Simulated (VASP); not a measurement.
Os: single point with HSE06

The system is Os.

```xyz
1
Lattice="-1.5463 1.5463 1.5463 1.5463 -1.5463 1.5463 1.5463 1.5463 -1.5463" Properties=species:S:1:pos:R:3 pbc="T T T"
Os    0.0000    0.0000    0.0000
```

This isn't the form of Os at room conditions, which is hcp.

| Quantity | Value |
| --- | --- |
| Program | VASP 6.6.1 |
| Task | single point |
| Functional | HSE06 |
| Potentials or basis | VASP PAW PBE potentials, release 64 (Os) |
| Cutoff | 520 eV |
| k mesh | 7 × 7 × 7 |
| Occupations | fermi-dirac, width 0.1 eV |
| Spin | no spin polarisation |

| Property | Result |
| --- | --- |
| Pressure | -12.3 GPa |
| Band gap on the k mesh | zero (bands 4 and 5 overlap by 3.58 eV) |

Levels at points of the mesh, in eV from the Fermi level:
```
           k point  band 2  band 3  band 4  band 5  band 6  band 7
(0.00, 0.00, 0.00)   -3.89   -3.89   -3.89    0.19    0.19   17.43
```

It took 11 min on 1 thread of Intel(R) Xeon(R) Processor (Emerald Rapids) (shared host), peak memory 0.24 GiB.

Caveat: the k points lie up to 0.41 Å⁻¹ apart, too coarse for converged energies and pressures of a metal; the PAW data sets were made with another functional, which shifts forces and pressure a little; spin-orbit coupling is left out, which moves the levels of the heavy elements.
